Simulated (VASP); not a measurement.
# TiO2 (P4_2/mnm) in VASP: relaxation of shape and atoms at fixed volume with PBE+U

Aim: the relaxation of shape and atoms at fixed volume of TiO2 with PBE+U.

Program: VASP 6.6.1. These are calculated values, not measurements. Logs are shortened: lines on timing, memory, paths and dates and some standing lists are left out, and cuts for length are marked.

## 1. The cell of the first run

The structure is tetragonal, space group P4_2/mnm (No. 136). Conventional cell: a = 4.537 Å, b = 4.537 Å, c = 2.956 Å, α = 90.00°, β = 90.00°, γ = 90.00°. Within 2.6 Å of Ti (site symmetry mmm) lie 6 O at 1.94 to 1.95 Å. Within 2.6 Å of O (site symmetry m2m) lie 3 Ti at 1.94 to 1.95 Å and 1 O at 2.51 Å.

## 2. Relaxation of shape and atoms at fixed volume, PBE+U (10.14 Å³/atom)

Input file INCAR:

```
SYSTEM = TiO2
PREC     = Accurate       ! precision mode
ENCUT    = 600            ! plane-wave cutoff, eV
EDIFF    = 1E-6           ! SCF threshold, eV
ISMEAR   = 0              ! smearing method
SIGMA    = 0.02           ! smearing width, eV
LREAL    = .FALSE.        ! projectors in reciprocal space
LASPH    = .TRUE.         ! aspherical terms in the spheres
NELM     = 150            ! most SCF steps
ALGO     = Normal         ! electronic algorithm
ISIF     = 4              ! what is computed and relaxed
LWAVE    = .FALSE.        ! write WAVECAR
LCHARG   = .FALSE.        ! write CHGCAR
LMAXMIX  = 4              ! l up to which the mixer works
LDAU     = .TRUE.         ! DFT+U
LDAUTYPE = 2            
LDAUL    = 2 -1           ! shell
LDAUU    = 4 0            ! U, eV
LDAUJ    = 0 0          
LDAUPRINT= 1            
GGA      = PE             ! functional
IBRION   = 2              ! ionic algorithm
NSW      = 50             ! ionic steps
EDIFFG   = -0.01          ! ionic threshold
```

Input file KPOINTS:

```
Automatic mesh
0
G
  6 6 10
  0 0 0
```

Input file POSCAR:

```
TiO2
1.0
    4.5369096638      0.0000000000      0.0000000000
    0.0000000000      4.5369096638      0.0000000000
    0.0000000000      0.0000000000      2.9561515050
Ti O
2 4
Direct
    0.0000000000      0.0000000000      0.0000000000
    0.5000000000      0.5000000000      0.5000000000
    0.3046382586      0.3046382586      0.0000000000
    0.1953617414      0.8046382586      0.5000000000
    0.6953617414      0.6953617414      0.0000000000
    0.8046382586      0.1953617414      0.5000000000
```

Potentials or basis: VASP PAW PBE potentials, release 64 (Ti_sv, O).

The run is started by

```
> cat potpaw_PBE.64/Ti_sv/POTCAR potpaw_PBE.64/O/POTCAR > POTCAR
> mpirun -np 1 vasp_std > vasp.out
```

OUTCAR:

```text
SYSTEM = TiO2
   PREC = Accurate
   ENCUT = 600
   EDIFF = 1E-6
   ISMEAR = 0
   LREAL = .FALSE.
   LASPH = .TRUE.
   NELM = 150
   ISIF = 4
   GGA = PE
   IBRION = 2
   NSW = 50
   EDIFFG = -0.01

 ion  position               nearest neighbor table
   1  0.000  0.000  0.000-   4 1.94   6 1.94   4 1.94   6 1.94   5 1.95   3 1.95
   2  0.500  0.500  0.500-   3 1.94   5 1.94   3 1.94   5 1.94   4 1.95   6 1.95
   3  0.305  0.305  0.000-   2 1.94   2 1.94   1 1.95
   4  0.195  0.805  0.500-   1 1.94   1 1.94   2 1.95
   5  0.695  0.695  0.000-   2 1.94   2 1.94   1 1.95
   6  0.805  0.195  0.500-   1 1.94   1 1.94   2 1.95

  LATTYP: Found a simple tetragonal cell.
 ALAT       =     4.5369096638
 C/A-ratio  =     0.6515782160

  Lattice vectors:

 A1 = (   4.5369096638,   0.0000000000,   0.0000000000)
 A2 = (   0.0000000000,   4.5369096638,   0.0000000000)
 A3 = (   0.0000000000,   0.0000000000,   2.9561515050)

Analysis of symmetry for initial positions (statically):
=====================================================================
 Subroutine PRICEL returns:
 Original cell was already a primitive cell.

 Routine SETGRP: Setting up the symmetry group for a
 simple tetragonal supercell.

 Subroutine GETGRP returns: Found 16 space group operations
 (whereof  8 operations were pure point group operations)
 out of a pool of 16 trial point group operations.

The static configuration has the point symmetry D_2h.
 The point group associated with its full space group is D_4h.

Analysis of symmetry for dynamics (positions and initial velocities):
=====================================================================
 Subroutine PRICEL returns:
 Original cell was already a primitive cell.

 Routine SETGRP: Setting up the symmetry group for a
 simple tetragonal supercell.

 Subroutine GETGRP returns: Found 16 space group operations
 (whereof  8 operations were pure point group operations)
 out of a pool of 16 trial point group operations.

The dynamic configuration has the point symmetry D_2h.
[... 266 lines left out ...]
  o =  0.1039  v =  0.0000  0.0000  0.0000  0.0000  0.0000 -0.0000 -0.0000 -0.0000  0.0000  1.0000      0.0000  0.0000  0.0000  0.0000  0.0000  0.0000  0.0000  0.0000  0.0000  0.0000
  o =  0.2592  v = -0.8326  0.0000  0.5538  0.0000 -0.0000  0.0000  0.0000  0.0000  0.0000  0.0000      0.0000  0.0000  0.0000  0.0000  0.0000  0.0000  0.0000  0.0000  0.0000  0.0000
  o =  0.2592  v =  0.0000  0.0000  0.0000  0.0000  0.0000 -0.8326  0.0000  0.5538  0.0000 -0.0000      0.0000  0.0000  0.0000  0.0000  0.0000  0.0000  0.0000  0.0000  0.0000  0.0000
  o =  0.2709  v =  0.0000  0.0000  0.0000  0.0000  0.0000  0.0000  0.7071  0.0000 -0.7071  0.0000      0.0000  0.0000  0.0000  0.0000  0.0000  0.0000  0.0000  0.0000  0.0000  0.0000
  o =  0.2709  v =  0.0000  0.7071  0.0000 -0.7071  0.0000  0.0000  0.0000  0.0000  0.0000  0.0000      0.0000  0.0000  0.0000  0.0000  0.0000  0.0000  0.0000  0.0000  0.0000  0.0000

atom =   2  type =  1  l = 2

 onsite density matrix

spin component  1

  0.2041  0.0000  0.0829  0.0000  0.0000
  0.0000  0.1850  0.0000  0.0859  0.0000
  0.0829  0.0000  0.1345  0.0000 -0.0000
  0.0000  0.0859  0.0000  0.1850  0.0000
  0.0000  0.0000 -0.0000  0.0000  0.1039

spin component  2

  0.2041  0.0000  0.0829  0.0000  0.0000
  0.0000  0.1850  0.0000  0.0859  0.0000
  0.0829  0.0000  0.1345  0.0000 -0.0000
  0.0000  0.0859  0.0000  0.1850  0.0000
  0.0000  0.0000 -0.0000  0.0000  0.1039

 occupancies and eigenvectors

  o =  0.0794  v = -0.5538 -0.0000  0.8326  0.0000  0.0000  0.0000  0.0000  0.0000  0.0000  0.0000      0.0000  0.0000  0.0000  0.0000  0.0000  0.0000  0.0000  0.0000  0.0000  0.0000
  o =  0.0794  v =  0.0000  0.0000  0.0000  0.0000  0.0000 -0.5538 -0.0000  0.8326  0.0000  0.0000      0.0000  0.0000  0.0000  0.0000  0.0000  0.0000  0.0000  0.0000  0.0000  0.0000
  o =  0.0991  v =  0.0000 -0.7071  0.0000  0.7071 -0.0000  0.0000  0.0000  0.0000  0.0000  0.0000      0.0000  0.0000  0.0000  0.0000  0.0000  0.0000  0.0000  0.0000  0.0000  0.0000
  o =  0.0991  v =  0.0000  0.0000  0.0000  0.0000  0.0000  0.0000 -0.7071  0.0000  0.7071 -0.0000      0.0000  0.0000  0.0000  0.0000  0.0000  0.0000  0.0000  0.0000  0.0000  0.0000
  o =  0.1039  v = -0.0000  0.0000  0.0000  0.0000 -1.0000  0.0000  0.0000  0.0000  0.0000  0.0000      0.0000  0.0000  0.0000  0.0000  0.0000  0.0000  0.0000  0.0000  0.0000  0.0000
  o =  0.1039  v =  0.0000  0.0000  0.0000  0.0000  0.0000 -0.0000  0.0000  0.0000  0.0000 -1.0000      0.0000  0.0000  0.0000  0.0000  0.0000  0.0000  0.0000  0.0000  0.0000  0.0000
  o =  0.2592  v = -0.8326 -0.0000 -0.5538  0.0000  0.0000  0.0000  0.0000  0.0000  0.0000  0.0000      0.0000  0.0000  0.0000  0.0000  0.0000  0.0000  0.0000  0.0000  0.0000  0.0000
  o =  0.2592  v =  0.0000  0.0000  0.0000  0.0000  0.0000 -0.8326 -0.0000 -0.5538  0.0000  0.0000      0.0000  0.0000  0.0000  0.0000  0.0000  0.0000  0.0000  0.0000  0.0000  0.0000
  o =  0.2709  v =  0.0000  0.0000  0.0000  0.0000  0.0000  0.0000 -0.7071  0.0000 -0.7071 -0.0000      0.0000  0.0000  0.0000  0.0000  0.0000  0.0000  0.0000  0.0000  0.0000  0.0000
  o =  0.2709  v =  0.0000 -0.7071  0.0000 -0.7071 -0.0000  0.0000  0.0000  0.0000  0.0000  0.0000      0.0000  0.0000  0.0000  0.0000  0.0000  0.0000  0.0000  0.0000  0.0000  0.0000

--------------------------------------- Ionic step        3  -------------------------------------------

 number of electron      47.9999991 magnetization

 Free energy of the ion-electron system (eV)
  ---------------------------------------------------
  ext. energy  EPLUGINS =         0.00000000
  ---------------------------------------------------
  free energy    TOTEN  =       -48.18456051 eV

  energy without entropy =      -48.18456051  energy(sigma->0) =      -48.18456051

 E-fermi :   5.6341     XC(G=0): -11.5710

 val. band max:        5.4932139541   @ k =   0.0000   0.0000   0.0000
 cond. band min:       7.8869844632   @ k =   0.0000   0.0000   0.0000
 fundamental gap:      2.3937705090
 Fermi energy:         5.6341434504

 k-point     1 :       0.0000    0.0000    0.0000
  band No.  band energies     occupation
      1     -52.4433      2.00000
      2     -52.4242      2.00000
      3     -28.7196      2.00000
      4     -28.7196      2.00000
      5     -28.5529      2.00000
      6     -28.5529      2.00000
[... 733 lines left out ...]
     27       9.1012      0.00000
     28       9.1012      0.00000

 [... further k-points ...]

------------------------ aborting loop because EDIFF is reached ----------------------------------------

  FORCE on cell =-STRESS in cart. coord.  units (eV):
  Direction    XX          YY          ZZ          XY          YZ          ZX
  --------------------------------------------------------------------------------------
  -------------------------------------------------------------------------------------
  Total        7.2394348      7.2394348      7.3222123      0.0000000      0.0000000      0.0000000
  in kB      190.6199242    190.6199242    192.7995185      0.0000000      0.0000000      0.0000000
  external PRESSURE =     191.3464556 kB  Pullay stress =       0.0000000 kB
[... 21 lines left out ...]
  FREE ENERGIE OF THE ION-ELECTRON SYSTEM (eV)
  ---------------------------------------------------
  free  energy   TOTEN  =       -48.1845605138 eV

  energy  without entropy=      -48.1845605138  energy(sigma->0) =      -48.18456051

 reached required accuracy - stopping structural energy minimisation
```

OSZICAR:

```text
N       E                     dE             d eps       ncg     rms          rms(c)
DAV:   1     0.737898321146E+03    0.73790E+03   -0.27308E+04  3360   0.225E+03
DAV:   2     0.625942761806E+02   -0.67530E+03   -0.65391E+03  3648   0.627E+02
[... 24 lines left out ...]
DAV:   1    -0.481852758639E+02   -0.17807E-02   -0.40811E-01  3392   0.505E+00    0.268E-01
DAV:   2    -0.481851235415E+02    0.15232E-03   -0.10510E-02  3664   0.881E-01    0.170E-01
DAV:   3    -0.481845602479E+02    0.56329E-03   -0.11156E-03  3780   0.324E-01    0.396E-02
DAV:   4    -0.481845619836E+02   -0.17357E-05   -0.26100E-04  3908   0.129E-01    0.149E-02
DAV:   5    -0.481845607203E+02    0.12633E-05   -0.15884E-05  3892   0.346E-02    0.973E-03
DAV:   6    -0.481845605138E+02    0.20648E-06   -0.36194E-06  3236   0.153E-02
   3 F= -.48184561E+02 E0= -.48184561E+02  d E =-.744207E-02
```

CONTCAR:

```text
TiO2
   1.00000000000000
     4.5272776496606308    0.0000000000000000    0.0000000000000000
     0.0000000000000000    4.5272776496606308    0.0000000000000000
     0.0000000000000000    0.0000000000000000    2.9687436121855062
  Ti              O
     2     4
Direct
     0.0000000000000000    0.0000000000000000    0.0000000000000000
     0.5000000000000000    0.5000000000000000    0.5000000000000000
     0.3031622242880445    0.3031622242880445    0.0000000000000000
     0.1968377757119555    0.8031622242880444    0.5000000000000000
     0.6968377757119556    0.6968377757119556    0.0000000000000000
     0.8031622242880444    0.1968377757119555    0.5000000000000000

  0.00000000E+00  0.00000000E+00  0.00000000E+00
  0.00000000E+00  0.00000000E+00  0.00000000E+00
  0.00000000E+00  0.00000000E+00  0.00000000E+00
  0.00000000E+00  0.00000000E+00  0.00000000E+00
  0.00000000E+00  0.00000000E+00  0.00000000E+00
  0.00000000E+00  0.00000000E+00  0.00000000E+00
```

Run time: 2.8 min. Hardware: 1 thread of Intel Xeon 8259CL, shared host; peak memory 0.25 GiB.

What came out:

```
Free energy                  : -48.1846 eV
Energy gained by relaxing    : 1.2 meV/atom
Ionic steps                  : 3
Pressure after relaxing      : 19.1 GPa
Largest force after relaxing : 0.009 eV/Å
Band gap on the k mesh       : 2.39 eV
```

Forces in eV/Å, atoms in the order of the input:
```
Ti   0.000  0.000  0.000
Ti   0.000  0.000  0.000
O    0.007  0.007  0.000
O   -0.007  0.007  0.000
O   -0.007 -0.007  0.000
O    0.007 -0.007  0.000
```

The path:
```
step  energy change (eV)  largest force (eV/Å)  pressure (GPa)  volume (Å³)
   1              0.0000                0.2713           19.80        60.85
   2             -0.0064                0.1131           18.91        60.85
   3             -0.0074                0.0093           19.13        60.85
```

Final structure:
```xyz
6
Lattice="4.5273 0.0000 0.0000 0.0000 4.5273 0.0000 0.0000 0.0000 2.9687" Properties=species:S:1:pos:R:3 pbc="T T T"
Ti    0.0000    0.0000    0.0000
Ti    2.2636    2.2636    1.4844
O     1.3725    1.3725    0.0000
O     0.8911    3.6361    1.4844
O     3.1548    3.1548    0.0000
O     3.6361    0.8911    1.4844
```

Levels at points of the mesh, in eV from the valence-band top:
```
           k point  band 20  band 21  band 22  band 23  band 24  band 25  band 26  band 27  band 28
(0.00, 0.00, 0.00)    -2.31    -0.89    -0.54    -0.54     0.00     2.39     2.61     2.92     3.01
(0.50, 0.00, 0.00)    -3.25    -1.87    -1.87    -0.82    -0.82     3.03     3.03     3.62     3.62
(0.50, 0.50, 0.00)    -2.16    -1.56    -1.56    -1.22    -1.22     2.40     2.40     3.03     3.03
(0.00, 0.00, 0.50)    -2.84    -2.56    -2.56    -1.51    -1.51     3.56     3.56     3.71     3.71
(0.50, 0.00, 0.50)    -2.61    -2.07    -2.07    -1.16    -1.16     2.45     2.45     3.77     3.77
(0.50, 0.50, 0.50)    -2.80    -1.37    -1.37    -0.73    -0.73     3.15     3.15     3.71     3.71
```

Eigenvalues of the final occupation matrices:
```tsv
site	spin	trace	eigenvalues
site 1 d	1	0.81	0.08 0.10 0.10 0.26 0.27
site 1 d	2	0.81	0.08 0.10 0.10 0.26 0.27
site 2 d	1	0.81	0.08 0.10 0.10 0.26 0.27
site 2 d	2	0.81	0.08 0.10 0.10 0.26 0.27
```
